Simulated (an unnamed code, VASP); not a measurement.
**SiC4: VASP beside the unnamed code**

```
Si C
1.0
     2.66488    0.00000    0.00000
    -1.33244    2.30785    0.00000
     0.00000    0.00000   21.61003
Si C
2 8
Direct
  0.66667 0.33333 0.15000
  0.33333 0.66667 0.85000
  0.66667 0.33333 0.95000
  0.66667 0.33333 0.35000
  0.66667 0.33333 0.55000
  0.66667 0.33333 0.75000
  0.33333 0.66667 0.05000
  0.33333 0.66667 0.25000
  0.33333 0.66667 0.45000
  0.33333 0.66667 0.65000
```

Alike in both runs: task single point; functional PBE; k mesh 6 × 6 × 1; occupations gaussian, width 0.1 eV; no spin polarisation.

```csv
,VASP,unnamed code
version,VASP 6.6.1,unnamed code
potentials or method,"VASP PAW PBE potentials, release 64 (Si, C)","scalar-relativistic, plane waves, PAW"
plane-wave cutoff (eV),520,420
valence electrons in the cell,40,40
```

|  | VASP | unnamed code | unnamed code less VASP |
| --- | --- | --- | --- |
| gap on the k mesh at the Fermi level (eV) | none | none | - |
| pressure (GPa) | -24.2 | -24.3 | -0.02 |
| traceless stress, the component that is largest in VASP (GPa) | -1.65 | -1.66 | -0.005 |
| rms of the force components (eV/Å) | 0.088 | 0.088 | -0.0001 |

Atom by atom the forces differ by 0.000 eV/Å (rms over components). A gap of «none» marks a metal or a gap that the smearing closes. The functional is the same, so the differences come from potentials, cutoffs and numerics.

The k mesh is coarse, so the values compare programs but aren't converged.

Run times:

|  | VASP | unnamed code |
| --- | --- | --- |
| wall time | not given | 2.3 s |
| run on | 1 core | 1 thread |
| processor | Intel Xeon 6975P-C (Granite Rapids) | Intel Xeon at 2.7 GHz |
| launch command | `mpirun -np 1 vasp_std > vasp.out` | `dft run input.yaml --threads 1 --pin off --max-ram 2560MiB --backend cpu --events-out ev --progress --plain --runs-dir out` |

Each time is that of a single run on a shared host, so it is rough. A time includes anything else that the run computed. The unnamed code was a development build. These times show the scale of the cost.
